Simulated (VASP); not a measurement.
Input of a VASP 6.6.1 run:

File INCAR:

```
SYSTEM = Te3W
  PREC = Accurate
  ENCUT = 500
  EDIFF = 1E-6
  ISMEAR = 0
  SIGMA = 0.1
  LREAL = .False.
  LASPH = .True.
  NELM = 120
  ALGO = Normal
  ISIF = 2
  LWAVE = .False.
  LCHARG = .True.
  GGA = PE
  LELF = .True.
  LVHAR = .True.
  NBANDS = 24
  GGA_COMPAT = .False.
```

The input KPOINTS:

```
Automatic mesh
0
Gamma
  4 4 4
  0 0 0
```

Contents of POSCAR:

```
Te3W
1.0
    4.5718716949      0.0000000000      0.0000000000
    0.0000000000      4.5718716949      0.0000000000
    0.0000000000      0.0000000000      4.5718716949
Te W
3 1
Direct
    0.0000000000      0.5000000000      0.5000000000
    0.5000000000      0.0000000000      0.5000000000
    0.5000000000      0.5000000000      0.0000000000
    0.0000000000      0.0000000000      0.0000000000
```

Potentials or basis: VASP PAW PBE potentials, release 64 (Te, W_sv).

Launch:

```console
$ cat potpaw_PBE.64/Te/POTCAR potpaw_PBE.64/W_sv/POTCAR > POTCAR
$ mpirun -np 1 vasp_std > vasp.out
```

(1) Predict the pressure.

(2) Estimate the band gap on the k mesh.

Answers

(1) 0.1 GPa.

(2) zero (bands 16 and 17 overlap by 1.13 eV).

Caveat: spin-orbit coupling is left out, which moves the levels of the heavy elements.

The PBE single point behind this (4 atoms in its input) took 11 s on one MPI rank of Intel Xeon 6975P-C (Granite Rapids). The host was shared, so the time is rough.
